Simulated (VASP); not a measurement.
# Zn3SnO3 (Pm-3m) in VASP: further runs

Zn3SnO3 is run at these levels: PBE; tasks: single point.

Everything below comes from runs of VASP 6.6.1. Logs are shortened: lines on timing, memory, paths and dates and some standing lists are left out, and cuts for length are marked.

## (1) The cell of the first run

The structure is cubic, space group Pm-3m (No. 221). The conventional cell has a = 4.814 Å, b = 4.814 Å, c = 4.814 Å, α = 90.00°, β = 90.00°, γ = 90.00°. Zn (site symmetry 4/mmm) has 2 Sn at 2.41 Å and 4 O at 2.41 Å within 3.2 Å. Within 3.2 Å of Sn (site symmetry m-3m) lie 6 Zn at 2.41 Å. Within 3.2 Å of O (site symmetry 4/mmm) lie 4 Zn at 2.41 Å.

The cell was generated, and may not be a known phase.

## (2) Single point, PBE

Contents of INCAR:

```
SYSTEM = Zn3SnO3
PREC = Accurate
ENCUT = 600
EDIFF = 1E-6
ISMEAR = 0
SIGMA = 0.2
LREAL = .False.
LASPH = .True.
NELM = 120
ALGO = Normal
ISIF = 2
LWAVE = .False.
LCHARG = .True.
GGA = PE
LELF = .True.
LVHAR = .True.
NBANDS = 43
GGA_COMPAT = .False.
```

Contents of KPOINTS:

```
regular mesh
0
Gamma
  4 4 4
  0 0 0
```

Contents of POSCAR:

```
Zn3SnO3
1.0
    4.8137015289      0.0000000000      0.0000000000
    0.0000000000      4.8137015289      0.0000000000
    0.0000000000      0.0000000000      4.8137015289
Zn Sn O
3 1 3
Direct
    0.5000000000      0.0000000000      0.0000000000
    0.0000000000      0.5000000000      0.0000000000
    0.0000000000      0.0000000000      0.5000000000
    0.0000000000      0.0000000000      0.0000000000
    0.0000000000      0.5000000000      0.5000000000
    0.5000000000      0.0000000000      0.5000000000
    0.5000000000      0.5000000000      0.0000000000
```

Potentials or basis: VASP PAW PBE potentials, release 64 (Zn, Sn_d, O).

On the command line:

```
cat potpaw_PBE.64/Zn/POTCAR potpaw_PBE.64/Sn_d/POTCAR potpaw_PBE.64/O/POTCAR > POTCAR
mpirun -np 1 vasp_std > vasp.out
```

OUTCAR:

```text
SYSTEM = Zn3SnO3
   PREC = Accurate
   ENCUT = 600
   EDIFF = 1E-6
   ISMEAR = 0
   LREAL = .False.
   LASPH = .True.
   NELM = 120
   ISIF = 2
   GGA = PE

 ion  position               nearest neighbor table
   1  0.500  0.000  0.000-   4 2.41   6 2.41   7 2.41   6 2.41   7 2.41   4 2.41
   2  0.000  0.500  0.000-   4 2.41   5 2.41   7 2.41   5 2.41   4 2.41   7 2.41
   3  0.000  0.000  0.500-   4 2.41   5 2.41   6 2.41   4 2.41   5 2.41   6 2.41
   4  0.000  0.000  0.000-   1 2.41   2 2.41   3 2.41   3 2.41   2 2.41   1 2.41
   5  0.000  0.500  0.500-   2 2.41   3 2.41   2 2.41   3 2.41
   6  0.500  0.000  0.500-   1 2.41   3 2.41   1 2.41   3 2.41
   7  0.500  0.500  0.000-   1 2.41   2 2.41   1 2.41   2 2.41

  LATTYP: Found a simple cubic cell.
 ALAT       =     4.8137015289

  Lattice vectors:

 A1 = (   4.8137015289,   0.0000000000,   0.0000000000)
 A2 = (   0.0000000000,   4.8137015289,   0.0000000000)
 A3 = (   0.0000000000,   0.0000000000,   4.8137015289)

Analysis of symmetry for initial positions (statically):
=====================================================================
 Subroutine PRICEL returns:
 Original cell was already a primitive cell.

 Routine SETGRP: Setting up the symmetry group for a
 simple cubic supercell.

 Subroutine GETGRP returns: Found 48 space group operations
 (whereof 48 operations were pure point group operations)
 out of a pool of 48 trial point group operations.

The static configuration has the point symmetry O_h .

Analysis of symmetry for dynamics (positions and initial velocities):
=====================================================================
 Subroutine PRICEL returns:
 Original cell was already a primitive cell.

 Routine SETGRP: Setting up the symmetry group for a
 simple cubic supercell.

 Subroutine GETGRP returns: Found 48 space group operations
 (whereof 48 operations were pure point group operations)
 out of a pool of 48 trial point group operations.

The dynamic configuration has the point symmetry O_h .

 Subroutine INISYM returns: Found 48 space group operations
 (whereof 48 operations are pure point group operations),
 and found     1 'primitive' translations

----------------------------------------------------------------------------------------

                                     Primitive cell

[... 86 lines left out ...]
   LREAL  =      F    real-space projection
   EDIFFG = 0.1E-04   stopping-criterion for IOM
   NSW    =      0    number of steps for IOM
   IBRION =     -1    ionic relax: 0-MD 1-quasi-New 2-CG
   NFREE  =      0    steps in history (QN), initial steepest desc. (CG)
   ISIF   =      2    stress and relaxation
   ISYM   =      2    0-nonsym 1-usesym 2-fastsym
   POTIM  = 0.5000    time-step for ionic-motion
   TEBEG  =    0.0;   TEEND  =   0.0 temperature during run
   PSTRESS=    0.0 pullay stress
   NELECT =      68.0000    total number of electrons
   NUPDOWN=      -1.0000    fix difference up-down
   EMIN   =  10.00;   EMAX   =-10.00  energy-range for DOS
   EFERMI =   0.00;   METHOD = LEGACY
   ISMEAR =     0;   SIGMA  =   0.20  broadening in eV -4-tet -1-fermi 0-gaus
   EFERMI_NEDOS =   21; number of points for ismear=-14 and -15
   IALGO  =     38    algorithm
   IMIX   =      4    mixing-type and parameters
     AMIX     =   0.40;   BMIX     =  1.00
     AMIX_MAG =   1.60;   BMIX_MAG =  1.00
  volume/ion in A,a.u.               =      15.93       107.53
  Fermi-wavevector in a.u.,A,eV,Ry     =   1.388136  2.623196 26.217354  1.926921
  Thomas-Fermi vector in A             =   2.512291
   LORBIT       =      0    0 simple, 1 ext, 2 COOP (PROOUT), +10 PAW based schemes
   GGA     = PE    functional components
   LHFCALC =     F    Hartree Fock is set to
   AEXX    =    0.0000 exact exchange contribution
   IVDW    =     0    specifies the selected vdW correction
   LEPSILON=     F    determine dielectric tensor
   LRPA    =     F    only Hartree local field effects (RPA)
 non-spin polarized calculation
 Gauss-broadening in eV      SIGMA  =   0.20
  energy-cutoff  :      600.00
  volume of cell :      111.54
 maximum number of plane-waves:      3764
 NGX is ok and might be reduce to    40
   NGX = 19   NGY = 19   NGZ = 19

 number of electron      67.9999967 magnetization

 Free energy of the ion-electron system (eV)
  ---------------------------------------------------
  ext. energy  EPLUGINS =         0.00000000
  ---------------------------------------------------
  free energy    TOTEN  =       -19.32781936 eV

  energy without entropy =      -19.19058589  energy(sigma->0) =      -19.25920263

 E-fermi :   1.5510     XC(G=0): -10.1391

 val. band max:        1.5421212434   @ k =   0.5000   0.0000   0.0000
 cond. band min:       1.5681501876   @ k =   0.5000   0.5000   0.5000
 fundamental gap:      0.0260289442
 Fermi energy:         1.5510356358

 k-point     1 :       0.0000    0.0000    0.0000
  band No.  band energies     occupation
      1     -20.0920      2.00000
      2     -20.0920      2.00000
      3     -19.8906      2.00000
      4     -19.8906      2.00000
      5     -19.8906      2.00000
      6     -14.7094      2.00000
[... 449 lines left out ...]
     42      11.5466      0.00000
     43      11.5469      0.00000

------------------------ aborting loop because EDIFF is reached ----------------------------------------

  FORCE on cell =-STRESS in cart. coord.  units (eV):
  Direction    XX          YY          ZZ          XY          YZ          ZX
  --------------------------------------------------------------------------------------
  -------------------------------------------------------------------------------------
  Total        0.6133134      0.6133134      0.6133134     -0.0000000      0.0000000      0.0000000
  in kB        8.8095875      8.8095875      8.8095875     -0.0000000      0.0000000      0.0000000
  external PRESSURE =       8.8095875 kB  Pullay stress =       0.0000000 kB

 VOLUME and BASIS-vectors are now :
 -----------------------------------------------------------------------------
  energy-cutoff  :      600.00
  volume of cell :      111.54
      direct lattice vectors                 reciprocal lattice vectors
     4.813701529  0.000000000  0.000000000     0.207740342  0.000000000  0.000000000
     0.000000000  4.813701529  0.000000000     0.000000000  0.207740342  0.000000000
     0.000000000  0.000000000  4.813701529     0.000000000  0.000000000  0.207740342

 POSITION                                       TOTAL-FORCE (eV/Angst)
 -----------------------------------------------------------------------------------
      2.40685      0.00000      0.00000         0.000000      0.000000      0.000000
      0.00000      2.40685      0.00000         0.000000      0.000000      0.000000
      0.00000      0.00000      2.40685         0.000000      0.000000      0.000000
      0.00000      0.00000      0.00000         0.000000      0.000000      0.000000
      0.00000      2.40685      2.40685         0.000000      0.000000      0.000000
      2.40685      0.00000      2.40685         0.000000      0.000000      0.000000
      2.40685      2.40685      0.00000         0.000000      0.000000      0.000000
 -----------------------------------------------------------------------------------
    total drift:                                0.000000      0.000000     -0.000000

  FREE ENERGIE OF THE ION-ELECTRON SYSTEM (eV)
  ---------------------------------------------------
  free  energy   TOTEN  =       -19.3278193604 eV

  energy  without entropy=      -19.1905858917  energy(sigma->0) =      -19.25920263
```

It took 1.8 min on 1 thread of Intel Xeon (Emerald Rapids), shared host; peak memory 0.27 GiB.

What came out:

- Free energy: -19.3278 eV
- Pressure: 0.9 GPa
- Band gap on the k mesh: zero (bands 34 and 35 overlap by 1.55 eV)

Levels at points of the mesh, in eV from the Fermi level:
```tsv
k point	band 30	band 31	band 32	band 33	band 34	band 35	band 36	band 37	band 38	band 39
(0.00, 0.00, 0.00)	-1.97	-0.33	-0.33	-0.33	0.45	0.45	0.45	0.84	0.84	4.94
(0.50, 0.00, 0.00)	-2.30	-1.08	-0.61	-0.35	-0.35	-0.01	-0.01	3.01	3.84	6.70
(0.50, 0.50, 0.00)	-1.19	-0.83	-0.76	-0.47	-0.05	0.48	0.48	4.29	4.75	7.04
(0.50, 0.50, 0.50)	-0.69	-0.69	0.02	0.02	1.39	1.39	1.39	4.20	4.20	4.20
```

Caveat: spin-orbit coupling is left out, which moves the levels of the heavy elements.

## (3) Single point, PBE

This run uses another cell than the first one, of 13.86 Å³/atom.

Contents of INCAR:

```
SYSTEM = Zn3SnO3
ALGO     = Normal         ! electronic algorithm
EDIFF    = 1E-6           ! SCF threshold, eV
ENCUT    = 600            ! plane-wave cutoff, eV
GGA      = PE             ! functional
GGA_COMPAT= .False.      
ISIF     = 2              ! what is computed and relaxed
ISMEAR   = 0              ! smearing method
LASPH    = .True.         ! aspherical terms in the spheres
LCHARG   = .False.        ! write CHGCAR
LREAL    = .False.        ! projectors in reciprocal space
LWAVE    = .False.        ! write WAVECAR
NBANDS   = 43             ! bands
NELM     = 120            ! most SCF steps
PREC     = Accurate       ! precision mode
SIGMA    = 0.2            ! smearing width, eV
```

Contents of KPOINTS:

```
k-points
0
Gamma
  4 4 4
  0 0 0
```

Contents of POSCAR:

```
Zn3SnO3
1.0
    4.5955628719      0.0000000000      0.0000000000
    0.0000000000      4.5955628719      0.0000000000
    0.0000000000      0.0000000000      4.5955628719
Zn Sn O
3 1 3
Direct
    0.5000000000      0.0000000000      0.0000000000
    0.0000000000      0.5000000000      0.0000000000
    0.0000000000      0.0000000000      0.5000000000
    0.5000000000      0.5000000000      0.5000000000
    0.0000000000      0.5000000000      0.5000000000
    0.5000000000      0.0000000000      0.5000000000
    0.5000000000      0.5000000000      0.0000000000
```

Potentials or basis: VASP PAW PBE potentials, release 64 (Zn, Sn_d, O).

On the command line:

```
cat potpaw_PBE.64/Zn/POTCAR potpaw_PBE.64/Sn_d/POTCAR potpaw_PBE.64/O/POTCAR > POTCAR
mpirun -np 1 vasp_std > vasp.out
```

OUTCAR:

```text
SYSTEM = Zn3SnO3
   EDIFF = 1E-6
   ENCUT = 600
   GGA = PE
   ISIF = 2
   ISMEAR = 0
   LASPH = .True.
   LREAL = .False.
   NELM = 120
   PREC = Accurate

 ion  position               nearest neighbor table
   1  0.500  0.000  0.000-   6 2.30   7 2.30   6 2.30   7 2.30   4 3.25   4 3.25   4 3.25   4 3.25

   2  0.000  0.500  0.000-   5 2.30   7 2.30   5 2.30   7 2.30   4 3.25   4 3.25   4 3.25   4 3.25

   3  0.000  0.000  0.500-   5 2.30   6 2.30   5 2.30   6 2.30   4 3.25   4 3.25   4 3.25   4 3.25

   4  0.500  0.500  0.500-   5 2.30   6 2.30   7 2.30   7 2.30   6 2.30   5 2.30   1 3.25   2 3.25
                             1 3.25   1 3.25   3 3.25   2 3.25   1 3.25   2 3.25   3 3.25   3 3.25
   5  0.000  0.500  0.500-   2 2.30   3 2.30   4 2.30   2 2.30   3 2.30   4 2.30
   6  0.500  0.000  0.500-   1 2.30   3 2.30   4 2.30   1 2.30   4 2.30   3 2.30
   7  0.500  0.500  0.000-   1 2.30   2 2.30   4 2.30   4 2.30   1 2.30   2 2.30

  LATTYP: Found a simple cubic cell.
 ALAT       =     4.5955628719

  Lattice vectors:

 A1 = (   4.5955628719,   0.0000000000,   0.0000000000)
 A2 = (   0.0000000000,   4.5955628719,   0.0000000000)
 A3 = (   0.0000000000,   0.0000000000,   4.5955628719)
[... 176 lines left out ...]
 Fermi energy:         5.2795487512

 k-point     1 :       0.0000    0.0000    0.0000
  band No.  band energies     occupation
      1     -17.3126      2.00000
      2     -17.3126      2.00000
      3     -16.9855      2.00000
      4     -16.9855      2.00000
      5     -16.9855      2.00000
      6     -15.0376      2.00000
[... 449 lines left out ...]
     42      12.4639      0.00000
     43      12.4639      0.00000

------------------------ aborting loop because EDIFF is reached ----------------------------------------

  FORCE on cell =-STRESS in cart. coord.  units (eV):
  Direction    XX          YY          ZZ          XY          YZ          ZX
  --------------------------------------------------------------------------------------
  -------------------------------------------------------------------------------------
  Total        0.3503526      0.3503526      0.3503526      0.0000000      0.0000000      0.0000000
  in kB        5.7836211      5.7836211      5.7836211      0.0000000      0.0000000      0.0000000
  external PRESSURE =       5.7836211 kB  Pullay stress =       0.0000000 kB

 VOLUME and BASIS-vectors are now :
 -----------------------------------------------------------------------------
  energy-cutoff  :      600.00
  volume of cell :       97.05
      direct lattice vectors                 reciprocal lattice vectors
     4.595562872  0.000000000  0.000000000     0.217601201  0.000000000  0.000000000
     0.000000000  4.595562872  0.000000000     0.000000000  0.217601201  0.000000000
     0.000000000  0.000000000  4.595562872     0.000000000  0.000000000  0.217601201

 POSITION                                       TOTAL-FORCE (eV/Angst)
 -----------------------------------------------------------------------------------
      2.29778      0.00000      0.00000         0.000000      0.000000      0.000000
      0.00000      2.29778      0.00000         0.000000      0.000000      0.000000
      0.00000      0.00000      2.29778         0.000000      0.000000      0.000000
      2.29778      2.29778      2.29778         0.000000      0.000000      0.000000
      0.00000      2.29778      2.29778         0.000000      0.000000      0.000000
      2.29778      0.00000      2.29778         0.000000      0.000000      0.000000
      2.29778      2.29778      0.00000         0.000000      0.000000      0.000000
 -----------------------------------------------------------------------------------
    total drift:                               -0.000000      0.000000     -0.000000

  FREE ENERGIE OF THE ION-ELECTRON SYSTEM (eV)
  ---------------------------------------------------
  free  energy   TOTEN  =       -26.2253510333 eV

  energy  without entropy=      -26.1965814762  energy(sigma->0) =      -26.21096625
```

OSZICAR:

```text
N       E                     dE             d eps       ncg     rms          rms(c)
DAV:   1     0.760601274447E+03    0.76060E+03   -0.35598E+04   860   0.264E+03
DAV:   2     0.107123456018E+03   -0.65348E+03   -0.62397E+03   868   0.610E+02
DAV:   3    -0.224308506063E+02   -0.12955E+03   -0.12536E+03   942   0.223E+02
DAV:   4    -0.315728738499E+02   -0.91420E+01   -0.90533E+01  1012   0.602E+01
DAV:   5    -0.317249604473E+02   -0.15209E+00   -0.15193E+00   949   0.835E+00    0.145E+01
DAV:   6    -0.263555762978E+02    0.53694E+01   -0.25843E+01  1457   0.694E+01    0.819E+00
DAV:   7    -0.262820915938E+02    0.73485E-01   -0.51315E+00   970   0.188E+01    0.432E+00
DAV:   8    -0.262635716742E+02    0.18520E-01   -0.10927E+00  1003   0.581E+00    0.158E+00
DAV:   9    -0.262255350015E+02    0.38037E-01   -0.85661E-02  1177   0.344E+00    0.434E-01
DAV:  10    -0.262254310734E+02    0.10393E-03   -0.23889E-02  1001   0.887E-01    0.148E-01
DAV:  11    -0.262253615773E+02    0.69496E-04   -0.19946E-03  1157   0.492E-01    0.783E-02
DAV:  12    -0.262253556677E+02    0.59096E-05   -0.50354E-04  1053   0.352E-01    0.334E-02
DAV:  13    -0.262253528766E+02    0.27911E-05   -0.55745E-05  1151   0.940E-02    0.122E-02
DAV:  14    -0.262253515007E+02    0.13759E-05   -0.14431E-05  1023   0.300E-02    0.416E-03
DAV:  15    -0.262253510333E+02    0.46736E-06   -0.16453E-06   665   0.120E-02
   1 F= -.26225351E+02 E0= -.26210966E+02  d E =-.287696E-01
```

stdout:

```text
POSCAR found type information on POSCAR ZnSnO
 POSCAR found :  3 types and       7 ions
 scaLAPACK will be used
 LDA part: xc-table for (Slater+PW92), standard interpolation
 POSCAR, INCAR and KPOINTS ok, starting setup
 FFT: planning ... GRIDC
 FFT: planning ... GRID_SOFT
 FFT: planning ... GRID
 WAVECAR not read
 entering main loop
```

Run time: 2.1 min. Hardware: 1 thread of Intel Xeon (Emerald Rapids), shared host; peak memory 0.26 GiB.

What came out:

* Free energy: -26.2254 eV
* Pressure: 0.6 GPa
* Band gap on the k mesh: zero (bands 34 and 35 overlap by 1.37 eV)

Levels at points of the mesh, in eV from the Fermi level:
```tsv
k point	band 30	band 31	band 32	band 33	band 34	band 35	band 36	band 37	band 38	band 39
(0.00, 0.00, 0.00)	-5.07	-4.75	-4.75	-4.75	-3.48	0.44	0.44	3.45	3.45	3.45
(0.50, 0.00, 0.00)	-4.91	-4.67	-4.67	-2.04	-0.90	-0.56	2.62	3.07	3.07	4.05
(0.50, 0.50, 0.00)	-5.19	-4.28	-3.25	-0.59	0.36	0.36	0.67	2.80	3.33	3.33
(0.50, 0.50, 0.50)	-3.17	-3.17	-3.17	-2.34	0.81	0.81	0.81	2.18	2.23	2.23
```

Caveat: spin-orbit coupling is left out, which moves the levels of the heavy elements.

The gap in the log of VASP goes by the Fermi energy; the results here count the filled bands.